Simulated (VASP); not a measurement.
Zr2Cl:

```xyz
3
Lattice="5.0078 0.0000 0.0000 -2.5039 4.3369 0.0000 0.0000 0.0000 3.0637" Properties=species:S:1:pos:R:3 pbc="T T T"
Zr    0.0000    0.0000    1.5319
Zr    0.0000    2.8913    0.0000
Cl    2.5039    1.4456    1.5319
```

The cell was generated, and may not be a known phase.

```yaml
Program: VASP 6.6.1
Task: relaxation of cell and atoms
Functional: PBE
Potentials_or_basis: VASP PAW PBE potentials, release 64 (Zr_sv, Cl)
Cutoff: 500 eV
k_mesh: 5 × 5 × 6
Occupations: gaussian, width 0.2 eV
Spin: no spin polarisation
```

At the start: pressure -2.5 GPa; volume 22.18 Å³/atom.

Task: How do energy, volume and symmetry change on relaxing?

Result: Over 4 steps the energy falls by 11.1 meV/atom and the volume is 21.25 Å³/atom (-4.2 %); space group P-6m2 (No. 187, to 0.1 Å) before and after.

The path:
| step | energy change (eV) | largest force (eV/Å) | pressure (GPa) | volume (Å³) |
| --- | --- | --- | --- | --- |
| 1 | 0.0000 | 0.0000 | -2.52 | 66.54 |
| 2 | -0.0292 | 0.0000 | 0.80 | 63.23 |
| 3 | -0.0297 | 0.0000 | 0.39 | 63.59 |
| 4 | -0.0333 | 0.0000 | 0.13 | 63.76 |

Final structure:
```
CELL_PARAMETERS angstrom
4.89223 0.00000 0.00000
-2.44612 4.23680 0.00000
0.00000 0.00000 3.07617
ATOMIC_POSITIONS crystal
Zr 0.00000 0.00000 0.50000
Zr 0.33333 0.66667 0.00000
Cl 0.66667 0.33333 0.50000
```

Timing: the PBE cell relaxation behind this (3 atoms in its input) took 91 s on one MPI rank of Intel Xeon (Emerald Rapids). Command: `mpirun -np 1 vasp_std > vasp.out`. The host was shared with other jobs.
